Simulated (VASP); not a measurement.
# SiC (P6_3mc) in VASP: further runs

Runs on SiC. Level: PBE. Tasks: single point.

Program: VASP 6.6.1. These are calculated values, not measurements. Logs are shortened: lines on timing, memory, paths and dates and some standing lists are left out, and cuts for length are marked.

## (1) The cell of the first run

The structure is hexagonal, space group P6_3mc (No. 186). Conventional cell: a = 3.092 Å, b = 3.092 Å, c = 5.074 Å, α = 90.00°, β = 90.00°, γ = 120.00°. Si (site symmetry 3m) has 4 C at 1.89 to 1.91 Å within 2.5 Å. C (site symmetry 3m) has 4 Si at 1.89 to 1.91 Å within 2.5 Å.

## (2) Single point, PBE

INCAR reads:

```
ALGO     = Normal         # electronic algorithm
EDIFF    = 1E-6           # SCF threshold, eV
ENCUT    = 600            # plane-wave cutoff, eV
GGA      = PE             # functional
GGA_COMPAT= False        
ISIF     = 2              # what is computed and relaxed
ISMEAR   = 0              # smearing method
LASPH    = True           # aspherical terms in the spheres
LCHARG   = False          # write CHGCAR
LREAL    = False          # projectors in reciprocal space
LWAVE    = False          # write WAVECAR
NBANDS   = 16             # bands
NELM     = 120            # most SCF steps
PREC     = Accurate       # precision mode
SIGMA    = 0.02           # smearing width, eV
```

KPOINTS reads:

```
k-points
0
Gamma
  12 12 6
```

POSCAR reads:

```
SiC
1.0
    3.0918791328      0.0000000000      0.0000000000
   -1.5459395664      2.6776458744      0.0000000000
    0.0000000000      0.0000000000      5.0742250674
Si C
2 2
Direct
    0.3333333333      0.6666666667      0.0045775659
    0.6666666667      0.3333333333      0.5045775659
    0.3333333333      0.6666666667      0.3804224341
    0.6666666667      0.3333333333      0.8804224341
```

Potentials or basis: VASP PAW PBE potentials, release 64 (Si, C).

On the command line:

```bash
> cat potpaw_PBE.64/Si/POTCAR potpaw_PBE.64/C/POTCAR > POTCAR
> mpirun -np 1 vasp_std > vasp.out
```

OUTCAR:

```text
EDIFF = 1E-6
   ENCUT = 600
   GGA = PE
   ISIF = 2
   ISMEAR = 0
   LASPH = True
   LREAL = False
   NELM = 120
   PREC = Accurate

 ion  position               nearest neighbor table
   1  0.333  0.667  0.005-   4 1.89   4 1.89   4 1.89   3 1.91   2 3.10   2 3.10   2 3.10   2 3.10
                             2 3.10   2 3.10
   2  0.667  0.333  0.505-   3 1.89   3 1.89   3 1.89   4 1.91   1 3.10   1 3.10   1 3.10   1 3.10
                             1 3.10   1 3.10
   3  0.333  0.667  0.380-   2 1.89   2 1.89   2 1.89   1 1.91
   4  0.667  0.333  0.880-   1 1.89   1 1.89   1 1.89   2 1.91

  LATTYP: Found a hexagonal cell.
 ALAT       =     3.0918791328
 C/A-ratio  =     1.6411459987

  Lattice vectors:

 A1 = (   3.0918791328,   0.0000000000,   0.0000000000)
 A2 = (  -1.5459395664,   2.6776458744,   0.0000000000)
 A3 = (   0.0000000000,   0.0000000000,   5.0742250674)

Analysis of symmetry for initial positions (statically):
=====================================================================
 Subroutine PRICEL returns:
 Original cell was already a primitive cell.

 Routine SETGRP: Setting up the symmetry group for a
 hexagonal supercell.

 Subroutine GETGRP returns: Found 12 space group operations
 (whereof  6 operations were pure point group operations)
 out of a pool of 24 trial point group operations.

The static configuration has the point symmetry C_3v.
 The point group associated with its full space group is C_6v.

Analysis of symmetry for dynamics (positions and initial velocities):
=====================================================================
 Subroutine PRICEL returns:
 Original cell was already a primitive cell.

 Routine SETGRP: Setting up the symmetry group for a
 hexagonal supercell.

 Subroutine GETGRP returns: Found 12 space group operations
 (whereof  6 operations were pure point group operations)
 out of a pool of 24 trial point group operations.

The dynamic configuration has the point symmetry C_3v.
 The point group associated with its full space group is C_6v.

 Subroutine INISYM returns: Found 12 space group operations
 (whereof  6 operations are pure point group operations),
 and found     1 'primitive' translations

----------------------------------------------------------------------------------------

                                     Primitive cell

  volume of cell :      42.0093

  direct lattice vectors                    reciprocal lattice vectors
     3.091879133  0.000000000  0.000000000     0.323427908  0.186731190  0.000000000
    -1.545939566  2.677645874  0.000000000     0.000000000  0.373462380  0.000000000
     0.000000000  0.000000000  5.074225067     0.000000000  0.000000000  0.197074427

  length of vectors
     3.091879133  3.091879133  5.074225067     0.373462380  0.373462380  0.197074427

  position of ions in fractional coordinates (direct lattice)
     0.333333333  0.666666667  0.004577566
     0.666666667  0.333333333  0.504577566
     0.333333333  0.666666667  0.380422434
     0.666666667  0.333333333  0.880422434

  ion indices of the primitive-cell ions
   primitive index   ion index
                 1           1
                 2           2
                 3           3
                 4           4

----------------------------------------------------------------------------------------

 KPOINTS: k-points

Automatic generation of k-mesh.
 Grid dimensions read from file:
 generate k-points for:   12   12    6

 Generating k-lattice:

  Cartesian coordinates                     Fractional coordinates (reciprocal lattice)
     0.026952326  0.015560932  0.000000000     0.083333333  0.000000000  0.000000000
     0.000000000  0.031121865  0.000000000     0.000000000  0.083333333  0.000000000
     0.000000000  0.000000000  0.032845738     0.000000000  0.000000000  0.166666667

  Length of vectors
     0.031121865  0.031121865  0.032845738

  Shift w.r.t. Gamma in fractional coordinates (k-lattice)
     0.000000000  0.000000000  0.000000000

 Subroutine IBZKPT returns following result:
 ===========================================

 Found     76 irreducible k-points:

 Following reciprocal coordinates:
            Coordinates               Weight
  0.000000  0.000000  0.000000      1.000000
  0.083333 -0.000000  0.000000      6.000000
  0.166667  0.000000  0.000000      6.000000
  0.250000 -0.000000  0.000000      6.000000
  0.333333  0.000000  0.000000      6.000000
  0.416667 -0.000000  0.000000      6.000000
[... 16 lines left out ...]
  0.250000 -0.000000  0.166667     12.000000
  0.333333  0.000000  0.166667     12.000000
 [... further k-points ...]
   k-points           NKPTS =     76   k-points in BZ     NKDIM =     76   number of bands    NBANDS=     16
   number of dos      NEDOS =    301   number of ions     NIONS =      4
   total plane-waves  NPLWV =  32928
   dimension x,y,z NGX =    28 NGY =   28 NGZ =   42
   dimension x,y,z NGXF=    56 NGYF=   56 NGZF=   84
   ions per type =               2   2
   NGX,Y,Z   is equivalent  to a cutoff of  15.06, 15.06, 13.76 a.u.
   NGXF,Y,Z  is equivalent  to a cutoff of  30.11, 30.11, 27.52 a.u.
 SYSTEM =  unknown system
   PREC   = accura    normal or accurate (medium, high low for compatibility)
   ISTART =      0    job   : 0-new  1-cont  2-samecut
   ICHARG =      2    charge: 1-file 2-atom 10-const
   ISPIN  =      1    spin polarized calculation?
   LNONCOLLINEAR =      F non collinear calculations
   LSORBIT =      F    spin-orbit coupling
   LASPH  =      T    aspherical Exc in radial PAW
   ENCUT  =  600.0 eV  44.10 Ry    6.64 a.u.   6.18  6.18 10.13*2*pi/ulx,y,z
   NELM   =    120;   NELMIN=  2; NELMDL= -5     # of ELM steps
   EDIFF  = 0.1E-05   stopping-criterion for ELM
   LREAL  =      F    real-space projection
   EDIFFG = 0.1E-04   stopping-criterion for IOM
   NSW    =      0    number of steps for IOM
   IBRION =     -1    ionic relax: 0-MD 1-quasi-New 2-CG
   NFREE  =      0    steps in history (QN), initial steepest desc. (CG)
   ISIF   =      2    stress and relaxation
   ISYM   =      2    0-nonsym 1-usesym 2-fastsym
   POTIM  = 0.5000    time-step for ionic-motion
   TEBEG  =    0.0;   TEEND  =   0.0 temperature during run
   PSTRESS=    0.0 pullay stress
   NELECT =      16.0000    total number of electrons
   NUPDOWN=      -1.0000    fix difference up-down
   EMIN   =  10.00;   EMAX   =-10.00  energy-range for DOS
   EFERMI =   0.00;   METHOD = LEGACY
   ISMEAR =     0;   SIGMA  =   0.02  broadening in eV -4-tet -1-fermi 0-gaus
   EFERMI_NEDOS =   21; number of points for ismear=-14 and -15
   IALGO  =     38    algorithm
   IMIX   =      4    mixing-type and parameters
     AMIX     =   0.40;   BMIX     =  1.00
     AMIX_MAG =   1.60;   BMIX_MAG =  1.00
  volume/ion in A,a.u.               =      10.50        70.87
  Fermi-wavevector in a.u.,A,eV,Ry     =   1.186678  2.242497 19.159800  1.408206
  Thomas-Fermi vector in A             =   2.322846
   LORBIT       =      0    0 simple, 1 ext, 2 COOP (PROOUT), +10 PAW based schemes
   GGA     = PE    functional components
   LHFCALC =     F    Hartree Fock is set to
   AEXX    =    0.0000 exact exchange contribution
   IVDW    =     0    specifies the selected vdW correction
   LEPSILON=     F    determine dielectric tensor
   LRPA    =     F    only Hartree local field effects (RPA)
 non-spin polarized calculation
 Gauss-broadening in eV      SIGMA  =   0.02
  energy-cutoff  :      600.00
  volume of cell :       42.01
 maximum number of plane-waves:      1420
 NGX is ok and might be reduce to    28

 number of electron      16.0000000 magnetization

 Free energy of the ion-electron system (eV)
  ---------------------------------------------------
  ext. energy  EPLUGINS =         0.00000000
  ---------------------------------------------------
  free energy    TOTEN  =       -30.11300284 eV

  energy without entropy =      -30.11300284  energy(sigma->0) =      -30.11300284

 E-fermi :   8.2513     XC(G=0): -11.2827

 val. band max:        8.0837483382   @ k =   0.0000   0.0000   0.0000
 cond. band min:      10.3879372605   @ k =   0.3333   0.3333   0.0000
 fundamental gap:      2.3041889223
 Fermi energy:         8.2512751404

 k-point     1 :       0.0000    0.0000    0.0000
  band No.  band energies     occupation
      1      -7.3617      2.00000
      2      -3.8527      2.00000
      3      -0.5244      2.00000
      4       6.7745      2.00000
      5       6.7745      2.00000
      6       7.9741      2.00000
[... 8 lines left out ...]
     15      16.9325      0.00000
     16      19.2974      0.00000

 k-point     2 :       0.0833   -0.0000    0.0000
  band No.  band energies     occupation
      1      -7.2426      2.00000
      2      -3.7510      2.00000
      3      -0.4153      2.00000
      4       6.0942      2.00000
      5       6.5668      2.00000
      6       7.6198      2.00000
[... 8 lines left out ...]
     15      17.2341      0.00000
     16      18.4305      0.00000

 k-point     3 :       0.1667    0.0000    0.0000
  band No.  band energies     occupation
      1      -6.8886      2.00000
      2      -3.4549      2.00000
      3      -0.0976      2.00000
      4       4.6198      2.00000
      5       6.0962      2.00000
      6       6.5062      2.00000
[... 8 lines left out ...]
     15      17.5666      0.00000
     16      17.9038      0.00000

 k-point     4 :       0.2500   -0.0000    0.0000
  band No.  band energies     occupation
      1      -6.3110      2.00000
      2      -3.0015      2.00000
      3       0.3792      2.00000
      4       3.0207      2.00000
      5       5.1283      2.00000
      6       5.5849      2.00000
[... 8 lines left out ...]
     15      18.0456      0.00000
     16      18.8047      0.00000
[... 324 lines left out ...]
 k-point    22 :       0.1667    0.0000    0.1667
  band No.  band energies     occupation
      1      -6.7560      2.00000
      2      -3.9632      2.00000
      3       0.6044      2.00000
      4       4.7409      2.00000
      5       6.1216      2.00000
      6       6.1859      2.00000
[... 8 lines left out ...]
     15      17.7361      0.00000
     16      18.2676      0.00000

 k-point    23 :       0.2500   -0.0000    0.1667
  band No.  band energies     occupation
      1      -6.1805      2.00000
      2      -3.4731      2.00000
      3       0.9632      2.00000
      4       3.2242      2.00000
      5       4.7436      2.00000
      6       5.6813      2.00000
[... 8 lines left out ...]
     15      18.7510      0.00000
     16      18.7718      0.00000

 k-point    24 :       0.3333    0.0000    0.1667
  band No.  band energies     occupation
      1      -5.4115      2.00000
      2      -2.8957      2.00000
      3       0.8012      2.00000
      4       2.5082      2.00000
      5       3.3295      2.00000
      6       5.2622      2.00000
[... 8 lines left out ...]
     15      19.2418      0.00000
     16      20.0231      0.00000

 [... further k-points ...]
[... 5 lines left out ...]
  --------------------------------------------------------------------------------------
  -------------------------------------------------------------------------------------
  Total       -0.0457416     -0.0457416     -0.0448671      0.0000000      0.0000000      0.0000000
  in kB       -1.7445235     -1.7445235     -1.7111685      0.0000000      0.0000000      0.0000000
  external PRESSURE =      -1.7334052 kB  Pullay stress =       0.0000000 kB

 VOLUME and BASIS-vectors are now :
 -----------------------------------------------------------------------------
  energy-cutoff  :      600.00
  volume of cell :       42.01
      direct lattice vectors                 reciprocal lattice vectors
     3.091879133  0.000000000  0.000000000     0.323427908  0.186731190  0.000000000
    -1.545939566  2.677645874  0.000000000     0.000000000  0.373462380  0.000000000
     0.000000000  0.000000000  5.074225067     0.000000000  0.000000000  0.197074427

 POSITION                                       TOTAL-FORCE (eV/Angst)
 -----------------------------------------------------------------------------------
     -0.00000      1.78510      0.02323         0.000000     -0.000000      0.000713
      1.54594      0.89255      2.56034        -0.000000     -0.000000      0.000713
     -0.00000      1.78510      1.93035        -0.000000     -0.000000     -0.000713
      1.54594      0.89255      4.46746         0.000000      0.000000     -0.000713
 -----------------------------------------------------------------------------------
    total drift:                               -0.000000      0.000000     -0.000157

  FREE ENERGIE OF THE ION-ELECTRON SYSTEM (eV)
  ---------------------------------------------------
  free  energy   TOTEN  =       -30.1130028363 eV

  energy  without entropy=      -30.1130028363  energy(sigma->0) =      -30.11300284
```

Wall time 39 s (1 thread of Intel Xeon (Emerald Rapids), shared host); peak memory 0.2 GiB.

Results:

| Item | Value |
| --- | --- |
| Free energy | -30.1130 eV |
| Pressure | -0.2 GPa |
| Band gap on the k mesh | 2.30 eV (least direct gap 3.94 eV) |

Levels at points of the mesh, in eV from the valence-band top:
| k point | band 5 | band 6 | band 7 | band 8 | band 9 | band 10 | band 11 | band 12 |
| --- | --- | --- | --- | --- | --- | --- | --- | --- |
| (0.00, 0.00, 0.00) | -1.31 | -0.11 | 0.00 | 0.00 | 4.67 | 6.04 | 6.58 | 6.58 |
| (0.50, 0.00, 0.00) | -5.37 | -3.29 | -3.24 | -1.19 | 2.75 | 4.21 | 6.76 | 7.07 |
| (0.00, 0.00, 0.50) | -0.71 | -0.71 | -0.71 | -0.71 | 5.76 | 5.76 | 7.27 | 7.27 |
| (0.50, 0.00, 0.50) | -2.42 | -2.42 | -2.31 | -2.31 | 3.25 | 3.25 | 5.19 | 5.19 |

(Continued in part 2 of 2.)
